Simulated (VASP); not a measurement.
# BeZnO2 (an interface model) in VASP: single point with PBEsol

Aim: the single point of BeZnO2 (an interface model) with PBEsol.

All numbers are computed with VASP 6.6.1; they aren't measurements. Logs are shortened: lines on timing, memory, paths and dates and some standing lists are left out, and cuts for length are marked.

## (1) The cell of the first run

The cell holds layers of an interface, 16 atoms: a = 2.693 Å, b = 2.693 Å, c = 20.672 Å, α = 90.00°, β = 90.00°, γ = 120.00°.

## (2) Single point, PBEsol

The input, INCAR:

```
ALGO = Normal
EDIFF = 1E-6
ENCUT = 520
GGA = PS
GGA_COMPAT = False
ISIF = 2
ISMEAR = -1
LASPH = True
LCHARG = True
LELF = True
LREAL = False
LVHAR = True
LWAVE = False
NBANDS = 66
NELM = 120
PREC = Accurate
SIGMA = 0.05
```

The input, KPOINTS:

```
k-points
0
Gamma
  6 6 1
```

The input, POSCAR:

```
BeZnO2
1.0
    2.6928475517      0.0000000000      0.0000000000
   -1.3464237758      2.3320743883      0.0000000000
    0.0000000000      0.0000000000     20.6720961495
Zn Be O
4 4 8
Direct
    0.6666670000      0.3333330000      0.1548940000
    0.6666670000      0.3333330000      0.4421530000
    0.3333330000      0.6666670000      0.2985330000
    0.3333330000      0.6666670000      0.5860380000
    0.6666670000      0.3333330000      0.7072030000
    0.6666670000      0.3333330000      0.9196400000
    0.3333330000      0.6666670000      0.8134840000
    0.3333330000      0.6666670000      0.0255520000
    0.3333330000      0.6666670000      0.1023990000
    0.3333330000      0.6666670000      0.3892840000
    0.3333330000      0.6666670000      0.6795080000
    0.3333330000      0.6666670000      0.8909990000
    0.6666670000      0.3333330000      0.2455650000
    0.6666670000      0.3333330000      0.5333670000
    0.6666670000      0.3333330000      0.7848910000
    0.6666670000      0.3333330000      0.9971640000
```

Potentials or basis: VASP PAW PBE potentials, release 64 (Zn, Be, O).

Run with:

```sh
> cat potpaw_PBE.64/Zn/POTCAR potpaw_PBE.64/Be/POTCAR potpaw_PBE.64/O/POTCAR > POTCAR
> mpirun -np 1 vasp_std > vasp.out
```

OUTCAR:

```text
EDIFF = 1E-6
   ENCUT = 520
   GGA = PS
   ISIF = 2
   ISMEAR = -1
   LASPH = True
   LREAL = False
   NELM = 120
   PREC = Accurate

 ion  position               nearest neighbor table
   1  0.667  0.333  0.155-  13 1.87   9 1.90   9 1.90   9 1.90
   2  0.667  0.333  0.442-  14 1.89  10 1.90  10 1.90  10 1.90
   3  0.333  0.667  0.299-  10 1.88  13 1.90  13 1.90  13 1.90
   4  0.333  0.667  0.586-  14 1.90  14 1.90  14 1.90  11 1.93
   5  0.667  0.333  0.707-  15 1.61  11 1.66  11 1.66  11 1.66
   6  0.667  0.333  0.920-  16 1.60  12 1.66  12 1.66  12 1.66
[... 8 lines left out ...]
  15  0.667  0.333  0.785-   5 1.61   7 1.66   7 1.66   7 1.66
  16  0.667  0.333  0.997-   6 1.60   8 1.66   8 1.66   8 1.66

  LATTYP: Found a hexagonal cell.
 ALAT       =     2.6928475517
 C/A-ratio  =     7.6766678219

  Lattice vectors:

 A1 = (   2.6928475517,   0.0000000000,   0.0000000000)
 A2 = (  -1.3464237758,   2.3320743883,   0.0000000000)
 A3 = (   0.0000000000,   0.0000000000,  20.6720961495)

Analysis of symmetry for initial positions (statically):
=====================================================================
 Subroutine PRICEL returns:
 Original cell was already a primitive cell.

 Routine SETGRP: Setting up the symmetry group for a
 hexagonal supercell.

 Subroutine GETGRP returns: Found  6 space group operations
 (whereof  6 operations were pure point group operations)
 out of a pool of 24 trial point group operations.

The static configuration has the point symmetry C_3v.

Analysis of symmetry for dynamics (positions and initial velocities):
=====================================================================
 Subroutine PRICEL returns:
 Original cell was already a primitive cell.

 Routine SETGRP: Setting up the symmetry group for a
 hexagonal supercell.

 Subroutine GETGRP returns: Found  6 space group operations
 (whereof  6 operations were pure point group operations)
 out of a pool of 24 trial point group operations.

The dynamic configuration has the point symmetry C_3v.

 Subroutine INISYM returns: Found  6 space group operations
 (whereof  6 operations are pure point group operations),
 and found     1 'primitive' translations

----------------------------------------------------------------------------------------

                                     Primitive cell

  volume of cell :     129.8191

  direct lattice vectors                    reciprocal lattice vectors
     2.692847552  0.000000000  0.000000000     0.371354108  0.214401394  0.000000000
    -1.346423776  2.332074388  0.000000000     0.000000000  0.428802788  0.000000000
     0.000000000  0.000000000 20.672096149     0.000000000  0.000000000  0.048374388

  length of vectors
     2.692847552  2.692847552 20.672096149     0.428802788  0.428802788  0.048374388

  position of ions in fractional coordinates (direct lattice)
     0.666667000  0.333333000  0.154894000
     0.666667000  0.333333000  0.442153000
     0.333333000  0.666667000  0.298533000
     0.333333000  0.666667000  0.586038000
     0.666667000  0.333333000  0.707203000
     0.666667000  0.333333000  0.919640000
[... 8 lines left out ...]
     0.666667000  0.333333000  0.784891000
     0.666667000  0.333333000  0.997164000

  ion indices of the primitive-cell ions
   primitive index   ion index
                 1           1
                 2           2
                 3           3
                 4           4
                 5           5
                 6           6
[... 8 lines left out ...]
                15          15
                16          16

----------------------------------------------------------------------------------------

 KPOINTS: k-points

Automatic generation of k-mesh.
 Grid dimensions read from file:
 generate k-points for:    6    6    1

 Generating k-lattice:

  Cartesian coordinates                     Fractional coordinates (reciprocal lattice)
     0.061892351  0.035733566  0.000000000     0.166666667  0.000000000  0.000000000
     0.000000000  0.071467131  0.000000000     0.000000000  0.166666667  0.000000000
     0.000000000  0.000000000  0.048374388     0.000000000  0.000000000  1.000000000

  Length of vectors
     0.071467131  0.071467131  0.048374388

  Shift w.r.t. Gamma in fractional coordinates (k-lattice)
     0.000000000  0.000000000  0.000000000

 Subroutine IBZKPT returns following result:
 ===========================================

 Found      7 irreducible k-points:

 Following reciprocal coordinates:
            Coordinates               Weight
  0.000000  0.000000  0.000000      1.000000
  0.166667  0.000000  0.000000      6.000000
  0.333333  0.000000  0.000000      6.000000
  0.500000  0.000000  0.000000      3.000000
  0.166667  0.166667  0.000000      6.000000
  0.333333  0.166667  0.000000     12.000000
  0.333333  0.333333  0.000000      2.000000
   k-points           NKPTS =      7   k-points in BZ     NKDIM =      7   number of bands    NBANDS=     66
   number of dos      NEDOS =    301   number of ions     NIONS =     16
   total plane-waves  NPLWV =  64000
   dimension x,y,z NGX =    20 NGY =   20 NGZ =  160
   dimension x,y,z NGXF=    40 NGYF=   40 NGZF=  320
   ions per type =               4   4   8
   NGX,Y,Z   is equivalent  to a cutoff of  12.35, 12.35, 12.87 a.u.
   NGXF,Y,Z  is equivalent  to a cutoff of  24.69, 24.69, 25.73 a.u.
 SYSTEM =  unknown system
   PREC   = accura    normal or accurate (medium, high low for compatibility)
   ISTART =      0    job   : 0-new  1-cont  2-samecut
   ICHARG =      2    charge: 1-file 2-atom 10-const
   ISPIN  =      1    spin polarized calculation?
   LNONCOLLINEAR =      F non collinear calculations
   LSORBIT =      F    spin-orbit coupling
   LASPH  =      T    aspherical Exc in radial PAW
   ENCUT  =  520.0 eV  38.22 Ry    6.18 a.u.   5.01  5.01 38.44*2*pi/ulx,y,z
   NELM   =    120;   NELMIN=  2; NELMDL= -5     # of ELM steps
   EDIFF  = 0.1E-05   stopping-criterion for ELM
   LREAL  =      F    real-space projection
   EDIFFG = 0.1E-04   stopping-criterion for IOM
   NSW    =      0    number of steps for IOM
   IBRION =     -1    ionic relax: 0-MD 1-quasi-New 2-CG
   NFREE  =      0    steps in history (QN), initial steepest desc. (CG)
   ISIF   =      2    stress and relaxation
   ISYM   =      2    0-nonsym 1-usesym 2-fastsym
   POTIM  = 0.5000    time-step for ionic-motion
   TEBEG  =    0.0;   TEEND  =   0.0 temperature during run
   PSTRESS=    0.0 pullay stress
   NELECT =     104.0000    total number of electrons
   NUPDOWN=      -1.0000    fix difference up-down
   EMIN   =  10.00;   EMAX   =-10.00  energy-range for DOS
   EFERMI =   0.00;   METHOD = LEGACY
   ISMEAR =    -1;   SIGMA  =   0.05  broadening in eV -4-tet -1-fermi 0-gaus
   EFERMI_NEDOS =   21; number of points for ismear=-14 and -15
   IALGO  =     38    algorithm
   IMIX   =      4    mixing-type and parameters
     AMIX     =   0.40;   BMIX     =  1.00
     AMIX_MAG =   1.60;   BMIX_MAG =  1.00
  volume/ion in A,a.u.               =       8.11        54.75
  Fermi-wavevector in a.u.,A,eV,Ry     =   1.520453  2.873240 31.453647  2.311778
  Thomas-Fermi vector in A             =   2.629302
   LORBIT       =      0    0 simple, 1 ext, 2 COOP (PROOUT), +10 PAW based schemes
   GGA     = PS    functional components
   LHFCALC =     F    Hartree Fock is set to
   AEXX    =    0.0000 exact exchange contribution
   IVDW    =     0    specifies the selected vdW correction
   LEPSILON=     F    determine dielectric tensor
   LRPA    =     F    only Hartree local field effects (RPA)
 non-spin polarized calculation
  energy-cutoff  :      520.00
  volume of cell :      129.82
 maximum number of plane-waves:      3525
 NGX is ok and might be reduce to    20
   NGX =  9   NGY =  9   NGZ = 77

 number of electron     103.9999997 magnetization

 Free energy of the ion-electron system (eV)
  ---------------------------------------------------
  ext. energy  EPLUGINS =         0.00000000
  ---------------------------------------------------
  free energy    TOTEN  =       -93.57793810 eV

  energy without entropy =      -93.57174799  energy(sigma->0) =      -93.57484305

 E-fermi :   5.0806     XC(G=0): -12.1918

 val. band max:        5.0682672559   @ k =   0.0000   0.0000   0.0000
 cond. band min:       5.3540870905   @ k =   0.1667   0.0000   0.0000
 fundamental gap:      0.2858198346
 Fermi energy:         5.0805898416

 k-point     1 :       0.0000    0.0000    0.0000
  band No.  band energies     occupation
      1     -16.8786      2.00000
      2     -16.0714      2.00000
      3     -15.8529      2.00000
      4     -15.2873      2.00000
      5     -15.1337      2.00000
      6     -14.6980      2.00000
[... 56 lines left out ...]
     63      15.2214      0.00000
     64      16.1912      0.00000

 k-point     2 :       0.1667    0.0000    0.0000
  band No.  band energies     occupation
      1     -16.5729      2.00000
      2     -15.7606      2.00000
      3     -15.5821      2.00000
      4     -14.9834      2.00000
      5     -14.8636      2.00000
      6     -14.3950      2.00000
[... 56 lines left out ...]
     63      15.4305      0.00000
     64      16.1065      0.00000

 k-point     3 :       0.3333    0.0000    0.0000
  band No.  band energies     occupation
      1     -15.8554      2.00000
      2     -15.0631      2.00000
      3     -14.9792      2.00000
      4     -14.3063      2.00000
      5     -14.2547      2.00000
      6     -13.7104      2.00000
[... 56 lines left out ...]
     63      14.7553      0.00000
     64      15.1251      0.00000

 k-point     4 :       0.5000    0.0000    0.0000
  band No.  band energies     occupation
      1     -15.4130      2.00000
      2     -14.6698      2.00000
      3     -14.6405      2.00000
      4     -13.9226      2.00000
      5     -13.9046      2.00000
      6     -13.3192      2.00000
[... 56 lines left out ...]
     63      13.1645      0.00000
     64      14.2303      0.00000

 k-point     5 :       0.1667    0.1667    0.0000
  band No.  band energies     occupation
      1     -16.0547      2.00000
      2     -15.2510      2.00000
      3     -15.1395      2.00000
      4     -14.4883      2.00000
      5     -14.4180      2.00000
      6     -13.8955      2.00000
[... 56 lines left out ...]
     63      15.7078      0.00000
     64      16.0243      0.00000

 k-point     6 :       0.3333    0.1667    0.0000
  band No.  band energies     occupation
      1     -15.4315      2.00000
      2     -14.6782      2.00000
      3     -14.6478      2.00000
      4     -13.9352      2.00000
      5     -13.9086      2.00000
      6     -13.3323      2.00000
[... 56 lines left out ...]
     63      13.7605      0.00000
     64      14.3013      0.00000

 k-point     7 :       0.3333    0.3333    0.0000
  band No.  band energies     occupation
      1     -15.2068      2.00000
      2     -14.4866      2.00000
      3     -14.4709      2.00000
      4     -13.7467      2.00000
      5     -13.7235      2.00000
      6     -13.1421      2.00000
[... 56 lines left out ...]
     63      13.3367      0.00000
     64      13.9585      0.00000
 [bands above 64 left out]

------------------------ aborting loop because EDIFF is reached ----------------------------------------

  FORCE on cell =-STRESS in cart. coord.  units (eV):
  Direction    XX          YY          ZZ          XY          YZ          ZX
  --------------------------------------------------------------------------------------
  -------------------------------------------------------------------------------------
  Total       25.6768057     25.6768057      1.4774788      0.0000000      0.0000000      0.0000000
  in kB      316.8931809    316.8931809     18.2344707      0.0000000      0.0000000      0.0000000
  external PRESSURE =     217.3402775 kB  Pullay stress =       0.0000000 kB

 VOLUME and BASIS-vectors are now :
 -----------------------------------------------------------------------------
  energy-cutoff  :      520.00
  volume of cell :      129.82
      direct lattice vectors                 reciprocal lattice vectors
     2.692847552  0.000000000  0.000000000     0.371354108  0.214401394  0.000000000
    -1.346423776  2.332074388  0.000000000     0.000000000  0.428802788  0.000000000
     0.000000000  0.000000000 20.672096149     0.000000000  0.000000000  0.048374388

 POSITION                                       TOTAL-FORCE (eV/Angst)
 -----------------------------------------------------------------------------------
      1.34643      0.77736      3.20198         0.000000      0.000000      0.086098
      1.34643      0.77736      9.14023        -0.000000      0.000000      0.089808
     -0.00000      1.55472      6.17130        -0.000000      0.000000      0.088843
     -0.00000      1.55472     12.11463        -0.000000      0.000000      0.092065
      1.34643      0.77736     14.61937        -0.000000     -0.000000      0.006921
      1.34643      0.77736     19.01089        -0.000000     -0.000000      0.015810
[... 8 lines left out ...]
      1.34643      0.77736     16.22534         0.000000     -0.000000     -0.015486
      1.34643      0.77736     20.61347         0.000000      0.000000     -0.016234
 -----------------------------------------------------------------------------------
    total drift:                               -0.000006      0.000007     -0.000189

  FREE ENERGIE OF THE ION-ELECTRON SYSTEM (eV)
  ---------------------------------------------------
  free  energy   TOTEN  =       -93.5779381016 eV

  energy  without entropy=      -93.5717479941  energy(sigma->0) =      -93.57484305
```

It took 2.5 min on 1 thread of Intel Xeon 8481C, shared host; peak memory 0.25 GiB.

What came out:

```
Free energy            : -93.5779 eV
Pressure               : 21.7 GPa
Largest force          : 0.137 eV/Å
Band gap on the k mesh : zero (filled and empty bands touch)
```

Forces in eV/Å, atoms in the order of the input:
```
Zn   0.000  0.000  0.086
Zn   0.000  0.000  0.090
Zn   0.000  0.000  0.089
Zn   0.000  0.000  0.092
Be   0.000  0.000  0.007
Be   0.000  0.000  0.016
Be   0.000  0.000  0.013
Be   0.000  0.000  0.027
O    0.000  0.000 -0.137
O    0.000  0.000 -0.090
O    0.000  0.000  0.031
O    0.000  0.000 -0.014
O    0.000  0.000 -0.088
O    0.000  0.000 -0.090
O    0.000  0.000 -0.015
O    0.000  0.000 -0.016
```

Levels at points of the mesh, in eV from the Fermi level:
```tsv
k point	band 50	band 51	band 52	band 53	band 54	band 55
(0.00, 0.00, 0.00)	-0.57	-0.57	-0.01	-0.01	1.02	2.59
(0.50, 0.00, 0.00)	-2.15	-1.49	-0.75	2.75	3.39	4.31
```

Caveat: the k points lie up to 0.45 Å⁻¹ apart; the PAW data sets were made with another functional, which shifts forces and pressure a little.

The gap in the log of VASP goes by the Fermi energy; the results here count the filled bands.